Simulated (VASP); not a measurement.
Here is a VASP 6.6.1 calculation.

Contents of POSCAR:

```
Re
1.0
    2.7542299430      0.0000000000      0.0000000000
   -1.3771149715      2.3852330986      0.0000000000
    0.0000000000      0.0000000000      4.4754130260
Re
2
Direct
    0.3333333333      0.6666666667      0.2500000000
    0.6666666667      0.3333333333      0.7500000000
```

The input INCAR.step1:

```
SYSTEM = Re
PREC = Accurate
ENCUT = 520
ISMEAR = -1
SIGMA = 0.02
LREAL = .False.
LASPH = .True.
NELM = 100
NBANDS = 14
GGA = PE
ALGO = Normal
EDIFF = 1E-4
LWAVE = .True.
LCHARG = .False.
```

Contents of INCAR.step2:

```
SYSTEM = Re
PREC = Accurate
ENCUT = 520
EDIFF = 1E-6
ISMEAR = -1
SIGMA = 0.02
LREAL = .False.
LASPH = .True.
NELM = 100
ALGO = Normal
ISIF = 2
LWAVE = .False.
LCHARG = .False.
METAGGA = R2SCAN
LMIXTAU = .True.
NBANDS = 14
ISTART = 1
```

The input KPOINTS:

```
Automatic mesh
0
Gamma
  12 12 6
  0 0 0
```

Potentials or basis: VASP PAW PBE potentials, release 64 (Re).

Run with:

```sh
$ cat potpaw_PBE.64/Re/POTCAR > POTCAR
$ cp INCAR.step1 INCAR
$ mpirun -np 1 vasp_std > vasp.out
$ cp INCAR.step2 INCAR
$ mpirun -np 1 vasp_std > vasp.out
```

Problem. Predict the pressure.

Solution. 0.1 GPa.

Problem. What does it give for the band gap on the k mesh?

Solution. Zero (bands 7 and 8 overlap by 3.35 eV).

Stress tensor (GPa, compression positive):
```
0.10 0.00 0.00
0.00 0.10 0.00
0.00 0.00 0.00
```

Caveat: the PAW data sets were made with another functional, which shifts forces and pressure a little; spin-orbit coupling is left out, which moves the levels of the heavy elements.

Timing: the r2SCAN single point behind this (2 atoms in its input) took 1.9 min on one MPI rank of AMD EPYC 7R13 (Zen 3). The host was shared with other jobs, which can slow a run.
